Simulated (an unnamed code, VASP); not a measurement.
# InSb3: VASP beside the unnamed code

```xyz
4
Lattice="-0.0086 3.8679 3.8563 3.8771 -0.0173 3.8650 3.8890 3.8885 -0.0292" Properties=species:S:1:pos:R:3 pbc="T T T"
In    0.0037    0.0229   -0.0175
Sb    1.9712    1.9112    1.9434
Sb    5.7911    5.8078    5.7753
Sb    3.8703    3.8667    3.8368
```

Change from the starting cell: all atoms moved at random, cell strained at random.

Alike in both runs: task single point; functional PBE; k mesh 8 × 8 × 8; occupations gaussian, width 0.1 eV; no spin polarisation.

```csv
,VASP,unnamed code
version,VASP 6.6.1,unnamed code
potentials or method,"VASP PAW PBE potentials, release 64 (In_d, Sb)","scalar-relativistic, plane waves, PAW"
plane-wave cutoff (eV),520,420
valence electrons in the cell,28,58
```

VASP gave:

- gap on the k mesh at the Fermi level (eV): none
- pressure (GPa): -3.3
- traceless stress, the component that is largest in VASP (GPa): 0.13
- rms of the force components (eV/Å): 0.026

Question: Estimate the unnamed code's values.

Answer: gap on the k mesh at the Fermi level (eV): none; pressure (GPa): -3.3; traceless stress, the component that is largest in VASP (GPa): 0.13; rms of the force components (eV/Å): 0.027.

Atom by atom the forces differ by 0.000 eV/Å (rms over components). A gap of «none» marks a metal or a gap that the smearing closes. The functional is the same, so the differences come from potentials, cutoffs and numerics. VASP's potentials hold 28 valence electrons a cell and the unnamed code's 58, so a difference there can come from the potentials and not from the codes.

Spin-orbit coupling is off throughout.
